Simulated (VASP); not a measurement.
# Ge (Fd-3m) in VASP: single point with LDA

Aim: the single point of Ge with LDA.

All numbers are computed with VASP 6.6.1; they aren't measurements. Logs are shortened: lines on timing, memory, paths and dates and some standing lists are left out, and cuts for length are marked.

### Step 1. The cell of the first run

It takes space group Fd-3m (No. 227, cubic). Conventional cell: a = 5.675 Å, b = 5.675 Å, c = 5.675 Å, α = 90.00°, β = 90.00°, γ = 90.00°. Within 3.2 Å of Ge (site symmetry -43m) lie 4 Ge at 2.46 Å.

### Step 2. Single point, LDA

The input, INCAR:

```
SYSTEM = Ge
PREC = Accurate ; ENCUT = 500
EDIFF = 1E-6 ; ISMEAR = 0
SIGMA = 0.1 ; LREAL = .FALSE.
LASPH = .TRUE. ; NELM = 120
ALGO = Normal ; ISIF = 2
LWAVE = .FALSE. ; LCHARG = .FALSE.
GGA = CA ; NBANDS = 21
GGA_COMPAT = .FALSE.
```

The input, KPOINTS:

```
regular mesh
0
G
  6 6 6
  0 0 0
```

The input, POSCAR:

```
Ge
1.0
    0.0000000000      2.8374271100      2.8374271100
    2.8374271100      0.0000000000      2.8374271100
    2.8374271100      2.8374271100      0.0000000000
Ge
2
Direct
    0.0000000000      0.0000000000      0.0000000000
    0.2500000000      0.2500000000      0.2500000000
```

Potentials or basis: VASP PAW LDA potentials, release 64 (Ge_d).

On the command line:

```
$ cat potpaw_LDA.64/Ge_d/POTCAR > POTCAR
$ mpirun -np 1 vasp_std > vasp.out
```

OUTCAR:

```text
SYSTEM = Ge
   PREC = Accurate
   ENCUT = 500
   EDIFF = 1E-6
   ISMEAR = 0
   LREAL = .FALSE.
   LASPH = .TRUE.
   NELM = 120
   ISIF = 2
   GGA = CA

 ion  position               nearest neighbor table
   1  0.000  0.000  0.000-   2 2.46   2 2.46   2 2.46   2 2.46
   2  0.250  0.250  0.250-   1 2.46   1 2.46   1 2.46   1 2.46

  LATTYP: Found a face centered cubic cell.
 ALAT       =     5.6748542200

  Lattice vectors:

 A1 = (   0.0000000000,   2.8374271100,   2.8374271100)
 A2 = (   2.8374271100,   0.0000000000,   2.8374271100)
 A3 = (   2.8374271100,   2.8374271100,   0.0000000000)

Analysis of symmetry for initial positions (statically):
=====================================================================
 Subroutine PRICEL returns:
 Original cell was already a primitive cell.

 Routine SETGRP: Setting up the symmetry group for a
 face centered cubic supercell.

 Subroutine GETGRP returns: Found 48 space group operations
 (whereof 24 operations were pure point group operations)
 out of a pool of 48 trial point group operations.

The static configuration has the point symmetry T_d .
 The point group associated with its full space group is O_h .

Analysis of symmetry for dynamics (positions and initial velocities):
=====================================================================
 Subroutine PRICEL returns:
 Original cell was already a primitive cell.

 Routine SETGRP: Setting up the symmetry group for a
 face centered cubic supercell.

 Subroutine GETGRP returns: Found 48 space group operations
 (whereof 24 operations were pure point group operations)
 out of a pool of 48 trial point group operations.

The dynamic configuration has the point symmetry T_d .
 The point group associated with its full space group is O_h .

 Subroutine INISYM returns: Found 48 space group operations
 (whereof 24 operations are pure point group operations),
 and found     1 'primitive' translations

----------------------------------------------------------------------------------------

                                     Primitive cell

  volume of cell :      45.6882

  direct lattice vectors                    reciprocal lattice vectors
     0.000000000  2.837427110  2.837427110    -0.176215980  0.176215980  0.176215980
     2.837427110  0.000000000  2.837427110     0.176215980 -0.176215980  0.176215980
     2.837427110  2.837427110  0.000000000     0.176215980  0.176215980 -0.176215980

  length of vectors
     4.012727901  4.012727901  4.012727901     0.305215031  0.305215031  0.305215031

  position of ions in fractional coordinates (direct lattice)
     0.000000000  0.000000000  0.000000000
     0.250000000  0.250000000  0.250000000

  ion indices of the primitive-cell ions
   primitive index   ion index
                 1           1
                 2           2

----------------------------------------------------------------------------------------

 KPOINTS: regular mesh

Automatic generation of k-mesh.
 Grid dimensions read from file:
 generate k-points for:    6    6    6

 Generating k-lattice:

  Cartesian coordinates                     Fractional coordinates (reciprocal lattice)
    -0.029369330  0.029369330  0.029369330     0.166666667  0.000000000  0.000000000
     0.029369330 -0.029369330  0.029369330     0.000000000  0.166666667  0.000000000
     0.029369330  0.029369330 -0.029369330     0.000000000  0.000000000  0.166666667

  Length of vectors
     0.050869172  0.050869172  0.050869172

  Shift w.r.t. Gamma in fractional coordinates (k-lattice)
     0.000000000  0.000000000  0.000000000

 Subroutine IBZKPT returns following result:
 ===========================================

 Found     16 irreducible k-points:

 Following reciprocal coordinates:
            Coordinates               Weight
  0.000000  0.000000  0.000000      1.000000
  0.166667  0.000000  0.000000      8.000000
  0.333333  0.000000  0.000000      8.000000
  0.500000  0.000000  0.000000      4.000000
  0.166667  0.166667  0.000000      6.000000
  0.333333  0.166667  0.000000     24.000000
[... 8 lines left out ...]
 -0.333333  0.333333  0.166667     24.000000
 -0.333333  0.500000  0.166667     12.000000
   k-points           NKPTS =     16   k-points in BZ     NKDIM =     16   number of bands    NBANDS=     21
   number of dos      NEDOS =    301   number of ions     NIONS =      2
   total plane-waves  NPLWV =  27000
   dimension x,y,z NGX =    30 NGY =   30 NGZ =   30
   dimension x,y,z NGXF=    60 NGYF=   60 NGZF=   60
   ions per type =               2
   NGX,Y,Z   is equivalent  to a cutoff of  12.43, 12.43, 12.43 a.u.
   NGXF,Y,Z  is equivalent  to a cutoff of  24.86, 24.86, 24.86 a.u.
 SYSTEM =  Ge
   PREC   = accura    normal or accurate (medium, high low for compatibility)
   ISTART =      0    job   : 0-new  1-cont  2-samecut
   ICHARG =      2    charge: 1-file 2-atom 10-const
   ISPIN  =      1    spin polarized calculation?
   LNONCOLLINEAR =      F non collinear calculations
   LSORBIT =      F    spin-orbit coupling
   LASPH  =      T    aspherical Exc in radial PAW
   ENCUT  =  500.0 eV  36.75 Ry    6.06 a.u.   7.32  7.32  7.32*2*pi/ulx,y,z
   NELM   =    120;   NELMIN=  2; NELMDL= -5     # of ELM steps
   EDIFF  = 0.1E-05   stopping-criterion for ELM
   LREAL  =      F    real-space projection
   EDIFFG = 0.1E-04   stopping-criterion for IOM
   NSW    =      0    number of steps for IOM
   IBRION =     -1    ionic relax: 0-MD 1-quasi-New 2-CG
   NFREE  =      0    steps in history (QN), initial steepest desc. (CG)
   ISIF   =      2    stress and relaxation
   ISYM   =      2    0-nonsym 1-usesym 2-fastsym
   POTIM  = 0.5000    time-step for ionic-motion
   TEBEG  =    0.0;   TEEND  =   0.0 temperature during run
   PSTRESS=    0.0 pullay stress
   NELECT =      28.0000    total number of electrons
   NUPDOWN=      -1.0000    fix difference up-down
   EMIN   =  10.00;   EMAX   =-10.00  energy-range for DOS
   EFERMI =   0.00;   METHOD = LEGACY
   ISMEAR =     0;   SIGMA  =   0.10  broadening in eV -4-tet -1-fermi 0-gaus
   EFERMI_NEDOS =   21; number of points for ismear=-14 and -15
   IALGO  =     38    algorithm
   IMIX   =      4    mixing-type and parameters
     AMIX     =   0.40;   BMIX     =  1.00
     AMIX_MAG =   1.60;   BMIX_MAG =  1.00
  volume/ion in A,a.u.               =      22.84       154.16
  Fermi-wavevector in a.u.,A,eV,Ry     =   1.390570  2.627796 26.309373  1.933684
  Thomas-Fermi vector in A             =   2.514492
   LORBIT       =      0    0 simple, 1 ext, 2 COOP (PROOUT), +10 PAW based schemes
   GGA     = CA    functional components
   LHFCALC =     F    Hartree Fock is set to
   AEXX    =    0.0000 exact exchange contribution
   IVDW    =     0    specifies the selected vdW correction
   LEPSILON=     F    determine dielectric tensor
   LRPA    =     F    only Hartree local field effects (RPA)
 non-spin polarized calculation
 Gauss-broadening in eV      SIGMA  =   0.10
  energy-cutoff  :      500.00
  volume of cell :       45.69
 maximum number of plane-waves:      1211
 NGX is ok and might be reduce to    30

 number of electron      28.0000014 magnetization

 Free energy of the ion-electron system (eV)
  ---------------------------------------------------
  ext. energy  EPLUGINS =         0.00000000
  ---------------------------------------------------
  free energy    TOTEN  =       -10.33893441 eV

  energy without entropy =      -10.33741925  energy(sigma->0) =      -10.33817683

 E-fermi :   4.6241     XC(G=0): -10.2421

 val. band max:        4.4205274697   @ k =   0.0000   0.0000   0.0000
 cond. band min:       4.6449841296   @ k =   0.0000   0.0000   0.0000
 fundamental gap:      0.2244566599
 Fermi energy:         4.6240792131

 k-point     1 :       0.0000    0.0000    0.0000
  band No.  band energies     occupation
      1     -20.2788      2.00000
      2     -20.2788      2.00000
      3     -20.2788      2.00000
      4     -20.2428      2.00000
      5     -20.2428      2.00000
      6     -20.0370      2.00000
[... 13 lines left out ...]
     20      14.1642      0.00000
     21      14.1642      0.00000

 k-point     2 :       0.1667    0.0000    0.0000
  band No.  band energies     occupation
      1     -20.2903      2.00000
      2     -20.2903      2.00000
      3     -20.2745      2.00000
      4     -20.2260      2.00000
      5     -20.2260      2.00000
      6     -20.0539      2.00000
[... 13 lines left out ...]
     20      12.9861      0.00000
     21      12.9861      0.00000

 k-point     3 :       0.3333    0.0000    0.0000
  band No.  band energies     occupation
      1     -20.3003      2.00000
      2     -20.3003      2.00000
      3     -20.2658      2.00000
      4     -20.2073      2.00000
      5     -20.2073      2.00000
      6     -20.0680      2.00000
[... 13 lines left out ...]
     20      13.5860      0.00000
     21      13.5860      0.00000

 k-point     4 :       0.5000    0.0000    0.0000
  band No.  band energies     occupation
      1     -20.3027      2.00000
      2     -20.3027      2.00000
      3     -20.2613      2.00000
      4     -20.2019      2.00000
      5     -20.2019      2.00000
      6     -20.0713      2.00000
[... 13 lines left out ...]
     20      15.4440      0.00000
     21      15.7650      0.00000

 k-point     5 :       0.1667    0.1667    0.0000
  band No.  band energies     occupation
      1     -20.2880      2.00000
      2     -20.2880      2.00000
      3     -20.2872      2.00000
      4     -20.2276      2.00000
      5     -20.2065      2.00000
      6     -20.0867      2.00000
[... 13 lines left out ...]
     20      12.8240      0.00000
     21      14.6342      0.00000
[... 190 lines left out ...]
     20      15.9877      0.00000
     21      17.4192      0.00000

 k-point    14 :       0.5000    0.3333    0.1667
  band No.  band energies     occupation
      1     -20.3172      2.00000
      2     -20.3141      2.00000
      3     -20.2403      2.00000
      4     -20.1874      2.00000
      5     -20.1541      2.00000
      6     -20.1380      2.00000
[... 13 lines left out ...]
     20      14.4254      0.00000
     21      16.8573      0.00000

 k-point    15 :      -0.3333    0.3333    0.1667
  band No.  band energies     occupation
      1     -20.3270      2.00000
      2     -20.3169      2.00000
      3     -20.2186      2.00000
      4     -20.1698      2.00000
      5     -20.1479      2.00000
      6     -20.1399      2.00000
[... 13 lines left out ...]
     20      16.3089      0.00000
     21      16.4291      0.00000

 k-point    16 :      -0.3333    0.5000    0.1667
  band No.  band energies     occupation
      1     -20.3225      2.00000
      2     -20.3225      2.00000
      3     -20.1988      2.00000
      4     -20.1988      2.00000
      5     -20.1347      2.00000
      6     -20.1347      2.00000
[... 13 lines left out ...]
     20      15.5184      0.00000
     21      17.4736      0.00000

------------------------ aborting loop because EDIFF is reached ----------------------------------------

  FORCE on cell =-STRESS in cart. coord.  units (eV):
  Direction    XX          YY          ZZ          XY          YZ          ZX
  --------------------------------------------------------------------------------------
  -------------------------------------------------------------------------------------
  Total       -0.4586757     -0.4586757     -0.4586757     -0.0000000      0.0000000     -0.0000000
  in kB      -16.0846725    -16.0846725    -16.0846725     -0.0000000      0.0000000     -0.0000000
  external PRESSURE =     -16.0846725 kB  Pullay stress =       0.0000000 kB

 VOLUME and BASIS-vectors are now :
 -----------------------------------------------------------------------------
  energy-cutoff  :      500.00
  volume of cell :       45.69
      direct lattice vectors                 reciprocal lattice vectors
     0.000000000  2.837427110  2.837427110    -0.176215980  0.176215980  0.176215980
     2.837427110  0.000000000  2.837427110     0.176215980 -0.176215980  0.176215980
     2.837427110  2.837427110  0.000000000     0.176215980  0.176215980 -0.176215980

 POSITION                                       TOTAL-FORCE (eV/Angst)
 -----------------------------------------------------------------------------------
      0.00000      0.00000      0.00000        -0.000000      0.000000      0.000000
      1.41871      1.41871      1.41871         0.000000     -0.000000     -0.000000
 -----------------------------------------------------------------------------------
    total drift:                                0.000000     -0.000000      0.000000

  FREE ENERGIE OF THE ION-ELECTRON SYSTEM (eV)
  ---------------------------------------------------
  free  energy   TOTEN  =       -10.3389344067 eV

  energy  without entropy=      -10.3374192456  energy(sigma->0) =      -10.33817683
```

It took 18 s on 1 thread of Intel Xeon 8481C, shared host; peak memory 0.14 GiB.

What came out:

| Quantity | Value |
| --- | --- |
| Free energy | -10.3389 eV |
| Pressure | -1.6 GPa |
| Band gap on the k mesh | zero (filled and empty bands touch) |

Levels at points of the mesh, in eV from the Fermi level:
| k point | band 10 | band 11 | band 12 | band 13 | band 14 | band 15 | band 16 | band 17 | band 18 | band 19 |
| --- | --- | --- | --- | --- | --- | --- | --- | --- | --- | --- |
| (0.00, 0.00, 0.00) | -24.65 | -12.72 | -0.20 | 0.02 | 0.02 | 0.02 | 2.54 | 2.54 | 2.54 | 6.20 |
| (0.50, 0.00, 0.00) | -24.62 | -10.65 | -7.58 | -1.37 | -1.37 | 0.06 | 3.73 | 3.73 | 6.98 | 10.35 |
| (0.50, 0.50, 0.00) | -24.61 | -8.87 | -8.87 | -3.02 | -3.02 | 0.69 | 0.69 | 9.35 | 9.35 | 11.36 |

Caveat: semilocal functionals underestimate gaps, and a narrow one can read as zero.

The gap in the log of VASP goes by the Fermi energy; the results here count the filled bands.